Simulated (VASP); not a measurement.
# GaN (r_r1.b) in VASP: single point with r2SCAN+rVV10

Aim: the single point of GaN (r_r1.b) with r2SCAN+rVV10.

All numbers are computed with VASP 6.6.1; they aren't measurements. Logs are shortened: lines on timing, memory, paths and dates and some standing lists are left out, and cuts for length are marked.

## 1. The cell of the first run

The cell holds a slab with vacuum, 2 atoms: a = 3.175 Å, b = 3.175 Å, c = 21.320 Å, α = 90.00°, β = 90.00°, γ = 120.00°.

## 2. Single point, r2SCAN+rVV10

POSCAR

```
GaN
1.0
    3.1754228822      0.0000000000      0.0000000000
   -1.5877114411      2.7499968837      0.0000000000
    0.0000000000      0.0000000000     21.3200000000
Ga N
1 1
Direct
    0.0000000000      0.0000000000      0.6471784662
    0.3333333333      0.6666666667      0.6478970565
```

INCAR.step1

```
ALGO = Normal ; DIPOL = 0.5 0.5 0.648
EDIFF = 1E-5 ; ENCUT = 580
GGA = PE ; GGA_COMPAT = False
IDIPOL = 3 ; ISMEAR = 0
LASPH = True ; LCHARG = False
LDIPOL = True ; LREAL = False
LWAVE = True ; NBANDS = 16
NELM = 120 ; NELMDL = -8
PREC = Accurate ; SIGMA = 0.04
```

INCAR.step2

```
ALGO = Normal ; BPARAM = 11.95
CPARAM = 0.0093 ; DIPOL = 0.5 0.5 0.648
EDIFF = 1E-6 ; ENCUT = 580
GGA_COMPAT = False ; IDIPOL = 3
ISIF = 2 ; ISMEAR = 0
ISTART = 1 ; IVDW_NL = 2
LASPH = True ; LCHARG = True
LDIPOL = True ; LELF = True
LMIXTAU = True ; LREAL = False
LUSE_VDW = True ; LVACPOTAV = True
LVHAR = True ; LWAVE = False
METAGGA = R2SCAN ; NBANDS = 16
NELM = 120 ; PREC = Accurate
SIGMA = 0.04
```

KPOINTS

```
k-points
0
Gamma
  12 12 1
```

Potentials or basis: VASP PAW PBE potentials, release 64 (Ga_d, N).

Run with:

```console
$ cat potpaw_PBE.64/Ga_d/POTCAR potpaw_PBE.64/N/POTCAR > POTCAR
$ cp INCAR.step1 INCAR
$ mpirun -np 1 vasp_std > vasp.out
$ cp INCAR.step2 INCAR
$ mpirun -np 1 vasp_std > vasp.out
```

OUTCAR:

```text
BPARAM = 11.95
   EDIFF = 1E-6
   ENCUT = 580
   ISIF = 2
   ISMEAR = 0
   ISTART = 1
   IVDW_NL = 2
   LASPH = True
   LREAL = False
   METAGGA = R2SCAN
   NELM = 120
   PREC = Accurate

 ion  position               nearest neighbor table
   1  0.000  0.000  0.647-   2 1.83   2 1.83   2 1.83
   2  0.333  0.667  0.648-   1 1.83   1 1.83   1 1.83

  LATTYP: Found a hexagonal cell.
 ALAT       =     3.1754228822
 C/A-ratio  =     6.7140663751

  Lattice vectors:

 A1 = (   3.1754228822,   0.0000000000,   0.0000000000)
 A2 = (  -1.5877114411,   2.7499968837,   0.0000000000)
 A3 = (   0.0000000000,   0.0000000000,  21.3200000000)

Analysis of symmetry for initial positions (statically):
=====================================================================
 Subroutine PRICEL returns:
 Original cell was already a primitive cell.

 Routine SETGRP: Setting up the symmetry group for a
 hexagonal supercell.

 Subroutine GETGRP returns: Found  6 space group operations
 (whereof  6 operations were pure point group operations)
 out of a pool of 24 trial point group operations.

The static configuration has the point symmetry C_3v.

Analysis of symmetry for dynamics (positions and initial velocities):
=====================================================================
 Subroutine PRICEL returns:
 Original cell was already a primitive cell.

 Routine SETGRP: Setting up the symmetry group for a
 hexagonal supercell.

 Subroutine GETGRP returns: Found  6 space group operations
 (whereof  6 operations were pure point group operations)
 out of a pool of 24 trial point group operations.

The dynamic configuration has the point symmetry C_3v.

 Subroutine INISYM returns: Found  6 space group operations
 (whereof  6 operations are pure point group operations),
 and found     1 'primitive' translations

----------------------------------------------------------------------------------------

                                     Primitive cell

  volume of cell :     186.1748

  direct lattice vectors                    reciprocal lattice vectors
     3.175422882  0.000000000  0.000000000     0.314918686  0.181818388  0.000000000
    -1.587711441  2.749996884  0.000000000     0.000000000  0.363636776  0.000000000
     0.000000000  0.000000000 21.320000000     0.000000000  0.000000000  0.046904315

  length of vectors
     3.175422882  3.175422882 21.320000000     0.363636776  0.363636776  0.046904315

  position of ions in fractional coordinates (direct lattice)
     0.000000000  0.000000000  0.647178466
     0.333333333  0.666666667  0.647897056

  ion indices of the primitive-cell ions
   primitive index   ion index
                 1           1
                 2           2

----------------------------------------------------------------------------------------

 KPOINTS: k-points

Automatic generation of k-mesh.
 Grid dimensions read from file:
 generate k-points for:   12   12    1

 Generating k-lattice:

  Cartesian coordinates                     Fractional coordinates (reciprocal lattice)
     0.026243224  0.015151532  0.000000000     0.083333333 -0.000000000  0.000000000
     0.000000000  0.030303065  0.000000000     0.000000000  0.083333333  0.000000000
     0.000000000  0.000000000  0.046904315     0.000000000  0.000000000  1.000000000

  Length of vectors
     0.030303065  0.030303065  0.046904315

  Shift w.r.t. Gamma in fractional coordinates (k-lattice)
     0.000000000  0.000000000  0.000000000

 Subroutine IBZKPT returns following result:
 ===========================================

 Found     19 irreducible k-points:

 Following reciprocal coordinates:
            Coordinates               Weight
  0.000000  0.000000  0.000000      1.000000
  0.083333  0.000000  0.000000      6.000000
  0.166667  0.000000  0.000000      6.000000
  0.250000 -0.000000  0.000000      6.000000
  0.333333  0.000000  0.000000      6.000000
  0.416667  0.000000  0.000000      6.000000
[... 11 lines left out ...]
  0.333333  0.250000  0.000000     12.000000
  0.333333  0.333333  0.000000      2.000000
   k-points           NKPTS =     19   k-points in BZ     NKDIM =     19   number of bands    NBANDS=     16
   number of dos      NEDOS =    301   number of ions     NIONS =      2
   total plane-waves  NPLWV = 131712
   dimension x,y,z NGX =    28 NGY =   28 NGZ =  168
   dimension x,y,z NGXF=    56 NGYF=   56 NGZF=  336
   ions per type =               1   1
   NGX,Y,Z   is equivalent  to a cutoff of  14.66, 14.66, 13.10 a.u.
   NGXF,Y,Z  is equivalent  to a cutoff of  29.32, 29.32, 26.20 a.u.
 SYSTEM =  unknown system
   PREC   = accura    normal or accurate (medium, high low for compatibility)
   ISTART =      1    job   : 0-new  1-cont  2-samecut
   ICHARG =      0    charge: 1-file 2-atom 10-const
   ISPIN  =      1    spin polarized calculation?
   LNONCOLLINEAR =      F non collinear calculations
   LSORBIT =      F    spin-orbit coupling
   LASPH  =      T    aspherical Exc in radial PAW
   ENCUT  =  580.0 eV  42.63 Ry    6.53 a.u.   6.24  6.24 41.87*2*pi/ulx,y,z
   NELM   =    120;   NELMIN=  2; NELMDL=  0     # of ELM steps
   EDIFF  = 0.1E-05   stopping-criterion for ELM
   LREAL  =      F    real-space projection
   EDIFFG = 0.1E-04   stopping-criterion for IOM
   NSW    =      0    number of steps for IOM
   IBRION =     -1    ionic relax: 0-MD 1-quasi-New 2-CG
   NFREE  =      0    steps in history (QN), initial steepest desc. (CG)
   ISIF   =      2    stress and relaxation
   ISYM   =      2    0-nonsym 1-usesym 2-fastsym
   POTIM  = 0.5000    time-step for ionic-motion
   TEBEG  =    0.0;   TEEND  =   0.0 temperature during run
   PSTRESS=    0.0 pullay stress
   NELECT =      18.0000    total number of electrons
   NUPDOWN=      -1.0000    fix difference up-down
   EMIN   =  10.00;   EMAX   =-10.00  energy-range for DOS
   EFERMI =   0.00;   METHOD = LEGACY
   ISMEAR =     0;   SIGMA  =   0.04  broadening in eV -4-tet -1-fermi 0-gaus
   EFERMI_NEDOS =   21; number of points for ismear=-14 and -15
   IALGO  =     38    algorithm
   IMIX   =      4    mixing-type and parameters
     AMIX     =   0.40;   BMIX     =  1.00
     AMIX_MAG =   1.60;   BMIX_MAG =  1.00
  volume/ion in A,a.u.               =      93.09       628.18
  Fermi-wavevector in a.u.,A,eV,Ry     =   0.751378  1.419899  7.681433  0.564569
  Thomas-Fermi vector in A             =   1.848346
   LORBIT       =      0    0 simple, 1 ext, 2 COOP (PROOUT), +10 PAW based schemes
   METAGGA = R2SCAN    functional components
   LHFCALC =     F    Hartree Fock is set to
   AEXX    =    0.0000 exact exchange contribution
   IVDW_NL    =     2    kernel type
   BPARAM     =11.9500
   IVDW    =     0    specifies the selected vdW correction
   LEPSILON=     F    determine dielectric tensor
   LRPA    =     F    only Hartree local field effects (RPA)
 non-spin polarized calculation
 Gauss-broadening in eV      SIGMA  =   0.04
  energy-cutoff  :      580.00
  volume of cell :      186.17
 maximum number of plane-waves:      5951
 NGX is ok and might be reduce to    28
   NGX = 13   NGY = 13   NGZ = 83

 number of electron      17.9999995 magnetization

 dipolmoment           0.000000      0.000000      0.004758 electrons x Angstroem

 Free energy of the ion-electron system (eV)
  ---------------------------------------------------
  ext. energy  EPLUGINS =         0.00000000
  ---------------------------------------------------
  free energy    TOTEN  =       -20.29535676 eV

  energy without entropy =      -20.29535676  energy(sigma->0) =      -20.29535676

 E-fermi :  -4.0812     XC(G=0):  -2.0700

 val. band max:       -4.3059876162   @ k =   0.3333   0.3333   0.0000
 cond. band min:      -1.5585413515   @ k =   0.0000   0.0000   0.0000
 fundamental gap:      2.7474462646
 Fermi energy:        -4.0811961353

 k-point     1 :       0.0000    0.0000    0.0000
  band No.  band energies     occupation
      1     -20.3901      2.00000
      2     -17.9480      2.00000
      3     -17.9480      2.00000
      4     -17.6288      2.00000
      5     -17.6288      2.00000
      6     -17.0451      2.00000
[... 8 lines left out ...]
     15       3.1913      0.00000
     16       3.6378      0.00000

 k-point     2 :       0.0833    0.0000    0.0000
  band No.  band energies     occupation
      1     -20.3310      2.00000
      2     -17.9492      2.00000
      3     -17.9254      2.00000
      4     -17.6390      2.00000
      5     -17.6303      2.00000
      6     -17.0118      2.00000
[... 8 lines left out ...]
     15       3.3553      0.00000
     16       3.7118      0.00000

 k-point     3 :       0.1667    0.0000    0.0000
  band No.  band energies     occupation
      1     -20.1718      2.00000
      2     -17.9451      2.00000
      3     -17.8629      2.00000
      4     -17.6662      2.00000
      5     -17.6341      2.00000
      6     -16.9073      2.00000
[... 8 lines left out ...]
     15       3.8135      0.00000
     16       3.9160      0.00000

 k-point     4 :       0.2500   -0.0000    0.0000
  band No.  band energies     occupation
      1     -19.9655      2.00000
      2     -17.9212      2.00000
      3     -17.7749      2.00000
      4     -17.7024      2.00000
      5     -17.6394      2.00000
      6     -16.7162      2.00000
[... 8 lines left out ...]
     15       4.2586      0.00000
     16       4.3900      0.00000

 k-point     5 :       0.3333    0.0000    0.0000
  band No.  band energies     occupation
      1     -19.7806      2.00000
      2     -17.8768      2.00000
      3     -17.7375      2.00000
      4     -17.6841      2.00000
      5     -17.6444      2.00000
      6     -16.4296      2.00000
[... 8 lines left out ...]
     15       4.8794      0.00000
     16       4.9572      0.00000

 k-point     6 :       0.4167    0.0000    0.0000
  band No.  band energies     occupation
      1     -19.6644      2.00000
      2     -17.8338      2.00000
      3     -17.7625      2.00000
      4     -17.6494      2.00000
      5     -17.6141      2.00000
      6     -16.1123      2.00000
[... 8 lines left out ...]
     15       5.7752      0.00000
     16       5.8153      0.00000
[... 172 lines left out ...]
 k-point    16 :       0.4167    0.1667    0.0000
  band No.  band energies     occupation
      1     -19.5790      2.00000
      2     -17.8526      2.00000
      3     -17.7630      2.00000
      4     -17.6681      2.00000
      5     -17.5892      2.00000
      6     -15.7846      2.00000
[... 8 lines left out ...]
     15       6.7645      0.00000
     16       6.8646      0.00000

 k-point    17 :       0.2500    0.2500    0.0000
  band No.  band energies     occupation
      1     -19.6072      2.00000
      2     -17.8852      2.00000
      3     -17.7507      2.00000
      4     -17.6715      2.00000
      5     -17.6063      2.00000
      6     -15.9288      2.00000
[... 8 lines left out ...]
     15       5.9250      0.00000
     16       5.9657      0.00000

 k-point    18 :       0.3333    0.2500    0.0000
  band No.  band energies     occupation
      1     -19.5514      2.00000
      2     -17.8711      2.00000
      3     -17.7555      2.00000
      4     -17.6808      2.00000
      5     -17.5917      2.00000
      6     -15.6805      2.00000
[... 8 lines left out ...]
     15       6.7097      0.00000
     16       6.9318      0.00000

 k-point    19 :       0.3333    0.3333    0.0000
  band No.  band energies     occupation
      1     -19.5292      2.00000
      2     -17.8722      2.00000
      3     -17.7531      2.00000
      4     -17.6884      2.00000
      5     -17.5906      2.00000
      6     -15.5758      2.00000
[... 8 lines left out ...]
     15       7.6431      0.00000
     16       7.8637      0.00000

------------------------ aborting loop because EDIFF is reached ----------------------------------------

  FORCE on cell =-STRESS in cart. coord.  units (eV):
  Direction    XX          YY          ZZ          XY          YZ          ZX
  --------------------------------------------------------------------------------------
  -------------------------------------------------------------------------------------
  Total        0.3705649      0.3705649     -0.0140983      0.0000000      0.0000000     -0.0000000
  in kB        3.1889954      3.1889954     -0.1213266      0.0000000      0.0000000     -0.0000000
  external PRESSURE =       2.0855547 kB  Pullay stress =       0.0000000 kB

 VOLUME and BASIS-vectors are now :
 -----------------------------------------------------------------------------
  energy-cutoff  :      580.00
  volume of cell :      186.17
      direct lattice vectors                 reciprocal lattice vectors
     3.175422882  0.000000000  0.000000000     0.314918686  0.181818388  0.000000000
    -1.587711441  2.749996884  0.000000000     0.000000000  0.363636776  0.000000000
     0.000000000  0.000000000 21.320000000     0.000000000  0.000000000  0.046904315

 POSITION                                       TOTAL-FORCE (eV/Angst)
 -----------------------------------------------------------------------------------
      0.00000      0.00000     13.79784         0.000000     -0.000000      0.057920
     -0.00000      1.83333     13.81317        -0.000000      0.000000     -0.057920
 -----------------------------------------------------------------------------------
    total drift:                                0.000001     -0.000000     -0.002436

  FREE ENERGIE OF THE ION-ELECTRON SYSTEM (eV)
  ---------------------------------------------------
  free  energy   TOTEN  =       -20.2953567592 eV

  energy  without entropy=      -20.2953567592  energy(sigma->0) =      -20.29535676

 vacuum level on the upper side and lower side of the slab         1.291         1.192
```

Wall time 9.3 min (1 thread of Intel Xeon Platinum 8488C (Sapphire Rapids), shared host); peak memory 0.86 GiB.

What came out:

```
Free energy            : -20.2954 eV
Largest force          : 0.058 eV/Å
Band gap on the k mesh : 2.75 eV, indirect (least direct gap 2.90 eV)
```

Forces on the atoms (eV/Å):
```
Ga   0.000  0.000  0.058
N    0.000  0.000 -0.058
```

Caveat: the PAW data sets were made with another functional, which shifts forces and pressure a little.
